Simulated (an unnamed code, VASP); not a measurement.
# One calculation of Ti, two programs

INCAR

```
SYSTEM = Ti
ALGO = Normal ; EDIFF = 1E-6
EDIFFG = -0.005 ; ENCUT = 600
IBRION = 2 ; ISIF = 3
ISMEAR = 0 ; LASPH = .TRUE.
LCHARG = .FALSE. ; LREAL = .FALSE.
LWAVE = .FALSE. ; NELM = 80
NSW = 100 ; PREC = Accurate
SIGMA = 0.1
```

File KPOINTS:

```
k-points
0
G
  18 18 18
  0 0 0
```

Contents of POSCAR:

```
Ti
1.0
   -1.5838788424      1.5838788424      1.5838788424
    1.5838788424     -1.5838788424      1.5838788424
    1.5838788424      1.5838788424     -1.5838788424
Ti
1
Direct
    0.0000000000      0.0000000000      0.0000000000
```

Input for the unnamed code:

```yaml
crystal:
  lattice:
    - [-1.5838788446, 1.5838788446, 1.5838788446]
    - [1.5838788446, -1.5838788446, 1.5838788446]
    - [1.5838788446, 1.5838788446, -1.5838788446]
  atoms:
    - { symbol: Ti, position: [0.0, 0.0, 0.0] }
basis:
  ecutwfc: 420
kpoints:
  mp_grid: { grid: [18, 18, 18] }
hamiltonian:
  xc: lda
  pseudopotentials: { kind: paw, paw: { folder: soft_1 } }
scf:
  occupations: { method: gaussian, width: 0.1 }
output:
  forces: true
  stress: true
  eigenvalues: true
relax:
  adjacent_minimum: "off"
  f_tol: 0.005
  max_steps: 80
  cell: { stress_tol: 0.05 }
```

Alike in both runs: task relaxation of cell and atoms; functional LDA; k mesh 18 × 18 × 18; occupations gaussian, width 0.1 eV; no spin polarisation.

```csv
,VASP,unnamed code
version,VASP 6.6.1,unnamed code
potentials or method,"VASP PAW LDA potentials, release 64 (Ti_sv), cutoff 600 eV","scalar-relativistic, plane waves, PAW"
valence electrons in the cell,12,12
```

|  | VASP | unnamed code | unnamed code less VASP |
| --- | --- | --- | --- |
| gap on the k mesh at the Fermi level, each at its own relaxed structure (eV) | none | none | - |
| relaxed volume (Å³/atom) | 15.84 | 15.85 | +0.015 |
| relaxed cell length with the largest relative difference (Å) | 2.740 | 2.741 | +0.0009 |

LDA's correlation is that of Perdew and Zunger in VASP and of Perdew and Wang (1992) in the unnamed code. A gap of «none» marks a metal or a gap that the smearing closes.

How long it took:

|  | unnamed code | VASP |
| --- | --- | --- |
| wall time | 7.5 s | not given |
| run on | 1 thread | 1 core |
| processor | Arm Neoverse V2 | Intel Xeon 6975P-C (Granite Rapids) |
| launch command | `dft run input.yaml --threads 1 --pin off --max-ram 3072MiB --backend cpu --events-out ev --progress --plain --runs-dir out` | `mpirun -np 1 vasp_std > vasp.out` |

Each run was timed once on a host shared with other jobs, which can slow it. The unnamed code's time covers its whole relaxation, of 4 steps. The unnamed code was a development build.
